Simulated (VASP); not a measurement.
# O (P6/mmm) in VASP: relaxation of cell and atoms with PBE

Aim: the relaxation of cell and atoms of O with PBE.

Everything below comes from runs of VASP 6.6.1. Logs are shortened: lines on timing, memory, paths and dates and some standing lists are left out, and cuts for length are marked.

## 1. The cell of the first run

The structure is hexagonal, space group P6/mmm (No. 191). Conventional cell: a = 2.413 Å, b = 2.413 Å, c = 2.268 Å, α = 90.00°, β = 90.00°, γ = 120.00°. Within 3.0 Å of O (site symmetry 6/mmm) lie 8 O at 2.27 to 2.41 Å.

## 2. Relaxation of cell and atoms, PBE

INCAR reads:

```
PREC = Accurate
ENCUT = 600
EDIFF = 1E-7
ISMEAR = -1
SIGMA = 0.1
LREAL = F
LASPH = T
NELM = 120
ALGO = Normal
ISIF = 3
LWAVE = F
LCHARG = F
GGA = PE
IBRION = 2
NSW = 60
EDIFFG = -0.005
GGA_COMPAT = F
NELMIN = 4
```

KPOINTS reads:

```
Automatic mesh
0
Gamma
  18 18 17
```

POSCAR reads:

```
O
1.0
    2.4131770129      0.0000000000      0.0000000000
   -1.2065885064      2.0898725970      0.0000000000
    0.0000000000      0.0000000000      2.2683863921
O
1
Direct
    0.0000000000      0.0000000000      0.0000000000
```

Potentials or basis: VASP PAW PBE potentials, release 64 (O).

On the command line:

```sh
$ cat potpaw_PBE.64/O/POTCAR > POTCAR
$ mpirun -np 1 vasp_std > vasp.out
```

OUTCAR:

```text
PREC = Accurate
   ENCUT = 600
   EDIFF = 1E-7
   ISMEAR = -1
   LREAL = F
   LASPH = T
   NELM = 120
   ISIF = 3
   GGA = PE
   IBRION = 2
   NSW = 60
   EDIFFG = -0.005
   NELMIN = 4

 ion  position               nearest neighbor table
   1  0.000  0.000  0.000-

  LATTYP: Found a hexagonal cell.
 ALAT       =     2.4131770129
 C/A-ratio  =     0.9400000000

  Lattice vectors:

 A1 = (   2.4131770129,   0.0000000000,   0.0000000000)
 A2 = (  -1.2065885064,   2.0898725970,   0.0000000000)
 A3 = (   0.0000000000,   0.0000000000,   2.2683863921)

Analysis of symmetry for initial positions (statically):
=====================================================================
 Subroutine PRICEL returns:
 Original cell was already a primitive cell.

 Routine SETGRP: Setting up the symmetry group for a
 hexagonal supercell.

 Subroutine GETGRP returns: Found 24 space group operations
 (whereof 24 operations were pure point group operations)
 out of a pool of 24 trial point group operations.

The static configuration has the point symmetry D_6h.

Analysis of symmetry for dynamics (positions and initial velocities):
=====================================================================
 Subroutine PRICEL returns:
 Original cell was already a primitive cell.

 Routine SETGRP: Setting up the symmetry group for a
 hexagonal supercell.

 Subroutine GETGRP returns: Found 24 space group operations
 (whereof 24 operations were pure point group operations)
 out of a pool of 24 trial point group operations.

The dynamic configuration has the point symmetry D_6h.

 Subroutine INISYM returns: Found 24 space group operations
 (whereof 24 operations are pure point group operations),
 and found     1 'primitive' translations

----------------------------------------------------------------------------------------

                                     Primitive cell

  volume of cell :      11.4400

  direct lattice vectors                    reciprocal lattice vectors
     2.413177013  0.000000000  0.000000000     0.414391483  0.239249034  0.000000000
    -1.206588506  2.089872597  0.000000000     0.000000000  0.478498068  0.000000000
     0.000000000  0.000000000  2.268386392     0.000000000  0.000000000  0.440842003

  length of vectors
     2.413177013  2.413177013  2.268386392     0.478498068  0.478498068  0.440842003

  position of ions in fractional coordinates (direct lattice)
     0.000000000  0.000000000  0.000000000

  ion indices of the primitive-cell ions
   primitive index   ion index
                 1           1

----------------------------------------------------------------------------------------

 KPOINTS: Automatic mesh

Automatic generation of k-mesh.
 Grid dimensions read from file:
 generate k-points for:   18   18   17

 Generating k-lattice:

  Cartesian coordinates                     Fractional coordinates (reciprocal lattice)
     0.023021749  0.013291613  0.000000000     0.055555556 -0.000000000  0.000000000
     0.000000000  0.026583226  0.000000000     0.000000000  0.055555556  0.000000000
     0.000000000  0.000000000  0.025931883     0.000000000  0.000000000  0.058823529

  Length of vectors
     0.026583226  0.026583226  0.025931883

  Shift w.r.t. Gamma in fractional coordinates (k-lattice)
     0.000000000  0.000000000  0.000000000

 Subroutine IBZKPT returns following result:
 ===========================================

 Found    333 irreducible k-points:

 Following reciprocal coordinates:
            Coordinates               Weight
  0.000000  0.000000  0.000000      1.000000
  0.055556  0.000000  0.000000      6.000000
  0.111111  0.000000  0.000000      6.000000
  0.166667 -0.000000  0.000000      6.000000
  0.222222  0.000000  0.000000      6.000000
  0.277778  0.000000  0.000000      6.000000
[... 16 lines left out ...]
  0.333333  0.111111  0.000000     12.000000
  0.388889  0.111111  0.000000     12.000000
 [... further k-points ...]
   k-points           NKPTS =    333   k-points in BZ     NKDIM =    333   number of bands    NBANDS=      7
   number of dos      NEDOS =    301   number of ions     NIONS =      1
   total plane-waves  NPLWV =   7200
   dimension x,y,z NGX =    20 NGY =   20 NGZ =   18
   dimension x,y,z NGXF=    40 NGYF=   40 NGZF=   36
   ions per type =               1
   NGX,Y,Z   is equivalent  to a cutoff of  13.78, 13.78, 13.19 a.u.
   NGXF,Y,Z  is equivalent  to a cutoff of  27.56, 27.56, 26.38 a.u.
 SYSTEM =  unknown system
   PREC   = accura    normal or accurate (medium, high low for compatibility)
   ISTART =      0    job   : 0-new  1-cont  2-samecut
   ICHARG =      2    charge: 1-file 2-atom 10-const
   ISPIN  =      1    spin polarized calculation?
   LNONCOLLINEAR =      F non collinear calculations
   LSORBIT =      F    spin-orbit coupling
   LASPH  =      T    aspherical Exc in radial PAW
   ENCUT  =  600.0 eV  44.10 Ry    6.64 a.u.   4.82  4.82  4.53*2*pi/ulx,y,z
   NELM   =    120;   NELMIN=  4; NELMDL= -5     # of ELM steps
   EDIFF  = 0.1E-06   stopping-criterion for ELM
   LREAL  =      F    real-space projection
   EDIFFG = -.5E-02   stopping-criterion for IOM
   NSW    =     60    number of steps for IOM
   IBRION =      2    ionic relax: 0-MD 1-quasi-New 2-CG
   NFREE  =      1    steps in history (QN), initial steepest desc. (CG)
   ISIF   =      3    stress and relaxation
   ISYM   =      2    0-nonsym 1-usesym 2-fastsym
   POTIM  = 0.5000    time-step for ionic-motion
   TEBEG  =    0.0;   TEEND  =   0.0 temperature during run
   PSTRESS=    0.0 pullay stress
   NELECT =       6.0000    total number of electrons
   NUPDOWN=      -1.0000    fix difference up-down
   EMIN   =  10.00;   EMAX   =-10.00  energy-range for DOS
   EFERMI =   0.00;   METHOD = LEGACY
   ISMEAR =    -1;   SIGMA  =   0.10  broadening in eV -4-tet -1-fermi 0-gaus
   EFERMI_NEDOS =   21; number of points for ismear=-14 and -15
   IALGO  =     38    algorithm
   IMIX   =      4    mixing-type and parameters
     AMIX     =   0.40;   BMIX     =  1.00
     AMIX_MAG =   1.60;   BMIX_MAG =  1.00
  volume/ion in A,a.u.               =      11.44        77.20
  Fermi-wavevector in a.u.,A,eV,Ry     =   1.320231  2.494875 23.715087  1.743010
  Thomas-Fermi vector in A             =   2.450072
   LORBIT       =      0    0 simple, 1 ext, 2 COOP (PROOUT), +10 PAW based schemes
   GGA     = PE    functional components
   LHFCALC =     F    Hartree Fock is set to
   AEXX    =    0.0000 exact exchange contribution
   IVDW    =     0    specifies the selected vdW correction
   LEPSILON=     F    determine dielectric tensor
   LRPA    =     F    only Hartree local field effects (RPA)
 conjugate gradient relaxation of ions
 non-spin polarized calculation
  energy-cutoff  :      600.00
  volume of cell :       11.44
 maximum number of plane-waves:       399
 NGX is ok and might be reduce to    20

--------------------------------------- Ionic step        1  -------------------------------------------

 number of electron       5.9999998 magnetization

 Free energy of the ion-electron system (eV)
  ---------------------------------------------------
  ext. energy  EPLUGINS =         0.00000000
  ---------------------------------------------------
  free energy    TOTEN  =        -2.40437886 eV

  energy without entropy =       -2.35471714  energy(sigma->0) =       -2.37954800

 E-fermi :  -1.6087     XC(G=0): -10.0167

 val. band max:       -1.6115505635   @ k =   0.0556   0.0000   0.1176
 cond. band min:      -1.5992996659   @ k =   0.3889   0.0000   0.0588
 fundamental gap:      0.0122508976
 Fermi energy:        -1.6087335241

 k-point     1 :       0.0000    0.0000    0.0000
  band No.  band energies     occupation
      1     -20.1002      2.00000
      2      -0.8124      0.00070
      3      -0.7221      0.00028
      4      -0.7221      0.00028
      5      11.1998      0.00000
      6      23.6061      0.00000
      7      28.6306      0.00000
[... 820 lines left out ...]
 k-point    24 :       0.3889    0.1111    0.0000
  band No.  band energies     occupation
      1     -20.3927      2.00000
      2      -5.5929      2.00000
      3      -2.6826      2.00000
      4      10.9735      0.00000
      5      16.3355      0.00000
      6      20.0560      0.00000
      7      32.8986      0.00000

 [... further k-points ...]

[... ionic steps 4 to 21 ...]

--------------------------------------- Ionic step       22  -------------------------------------------

 number of electron       6.0000006 magnetization

------------------------ aborting loop because EDIFF is reached ----------------------------------------

  FORCE on cell =-STRESS in cart. coord.  units (eV):
  Direction    XX          YY          ZZ          XY          YZ          ZX
  --------------------------------------------------------------------------------------
  -------------------------------------------------------------------------------------
  Total        0.0099042      0.0099042     -0.0383955      0.0000000     -0.0000000      0.0000000
  in kB        1.3880587      1.3880587     -5.3810502      0.0000000     -0.0000000      0.0000000
  external PRESSURE =      -0.8683110 kB  Pullay stress =       0.0000000 kB
[... 55 lines left out ...]
  energy  without entropy=       -3.5672414472  energy(sigma->0) =       -3.57834920

--------------------------------------- Ionic step       24  -------------------------------------------

 number of electron       6.0000006 magnetization

 Free energy of the ion-electron system (eV)
  ---------------------------------------------------
  ext. energy  EPLUGINS =         0.00000000
  ---------------------------------------------------
  free energy    TOTEN  =        -3.58946033 eV

  energy without entropy =       -3.56727549  energy(sigma->0) =       -3.57836791

 E-fermi :  -0.6693     XC(G=0):  -9.4462

 val. band max:       -0.6758508550   @ k =   0.2222   0.0556   0.3529
 cond. band min:      -0.6691740630   @ k =   0.3889   0.2222   0.4118
 fundamental gap:      0.0066767919
 Fermi energy:        -0.6693397222

 k-point     1 :       0.0000    0.0000    0.0000
  band No.  band energies     occupation
      1     -23.1161      2.00000
      2      -4.5473      2.00000
      3      -4.5473      2.00000
      4       7.3790      0.00000
      5       8.9645      0.00000
      6      19.9188      0.00000
      7      19.9188      0.00000
[... 258 lines left out ...]
  FREE ENERGIE OF THE ION-ELECTRON SYSTEM (eV)
  ---------------------------------------------------
  free  energy   TOTEN  =        -3.5894603331 eV

  energy  without entropy=       -3.5672754872  energy(sigma->0) =       -3.57836791

 reached required accuracy - stopping structural energy minimisation
```

Wall time 5 min (1 thread of Intel Xeon 8481C, shared host); peak memory 0.14 GiB.

What came out:

```
Free energy                           : -3.5895 eV
Relaxed volume                        : 11.45 Å³/atom
Relaxed cell                          : a = 2.936 Å, b = 2.936 Å, c = 1.534 Å, α = 90.00°, β = 90.00°, γ = 120.00°
Space group after relaxing (to 0.1 Å) : P6/mmm (No. 191)
Pressure after relaxing               : 0.0 GPa
Band gap on the k mesh                : zero (bands 3 and 4 overlap by 2.37 eV)
```

Final structure:
```
O
1.0
     2.93578    0.00000    0.00000
    -1.46789    2.54246    0.00000
     0.00000    0.00000    1.53390
O
1
Cartesian
  0.0000 0.0000 0.0000
```

Caveat: a cell axis changed by over 15 % at a fixed basis, so the end point is rough.
